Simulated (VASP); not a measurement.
Ti2C: single point with PBE

Ti2C:

```
Ti C
1.0
     0.00000    2.81483    2.81483
     2.81483    0.00000    2.81483
     2.81483    2.81483    0.00000
Ti C
2 1
Direct
  0.25000 0.25000 0.25000
  0.00000 0.00000 0.00000
  0.75000 0.75000 0.75000
```

```
Program             : VASP 6.6.1
Task                : single point
Functional          : PBE
Potentials or basis : VASP PAW PBE potentials, release 64 (Ti_sv, C)
Cutoff              : 520 eV
k mesh              : 6 × 6 × 6
Occupations         : gaussian, width 0.1 eV
Spin                : no spin polarisation
```

```json
{
  "Pressure": "-8.1 GPa",
  "Band gap on the k mesh": "zero (band 14 reaches 7.35 eV, above the bottom of band 15 at 7.09 eV)"
}
```

Levels at points of the mesh, in eV from the Fermi level:
```csv
k point,band 10,band 11,band 12,band 13,band 14,band 15,band 16,band 17,band 18,band 19
"(0.00, 0.00, 0.00)",-2.23,-2.23,-2.23,-0.94,-0.94,0.44,0.44,0.44,1.34,3.91
"(0.50, 0.00, 0.00)",-4.26,-2.91,-2.91,-0.36,-0.36,0.05,1.98,1.98,2.64,2.86
"(0.50, 0.50, 0.00)",-3.92,-1.77,-1.77,-1.18,-0.27,0.15,0.15,1.24,1.52,1.94
```

It took 48 s on 1 thread of AMD EPYC 7R13 (shared host), peak memory 0.14 GiB.
